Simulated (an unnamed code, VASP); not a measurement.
SiS2 in VASP and in the unnamed code

```
Si S
1.0
     3.30042    0.00000    0.00000
    -1.65021    2.85825    0.00000
     0.00000    0.00000   29.08954
Si S
1 2
Direct
  0.00000 0.00000 0.29241
  0.66667 0.33333 0.24691
  0.33333 0.66667 0.33791
```

Alike in both runs: task single point; functional PBE; k mesh 12 × 12 × 1; occupations gaussian, width 0.02 eV; non-collinear spin, spin-orbit coupling.

|  | VASP | unnamed code |
| --- | --- | --- |
| version | VASP 6.6.1 | unnamed code |
| potentials or method | VASP PAW PBE potentials, release 64 (Si, S), cutoff 400 eV | scalar-relativistic, plane waves, PAW |
| valence electrons in the cell | 16 | 16 |

The unnamed code gave:

| Quantity | Value |
| --- | --- |
| rms of the force components (eV/Å) | 0.001 |
| net moment per atom (μB) | 0.00 |

Task: Which values does VASP return?

Result: rms of the force components (eV/Å): 0.008; net moment per atom (μB): 0.00.

Atom by atom the forces differ by 0.009 eV/Å (rms over components).

Cost of the runs:

|  | VASP | unnamed code |
| --- | --- | --- |
| wall time | not given | 50 s |
| run on | 1 core | 1 thread |
| processor | Intel Xeon Platinum 8559C (Emerald Rapids) | Intel Xeon at 2.5 GHz (Skylake/Cascade Lake) |
| launch command | `mpirun -np 1 vasp_ncl > vasp.out` | `dft run input.yaml --threads 1 --pin off --max-ram 2560MiB --backend cpu --events-out ev --progress --plain --runs-dir out` |

Each run was timed once on a shared host, so it is rough. A run may also have computed things that aren't shown. The unnamed code was a development build.
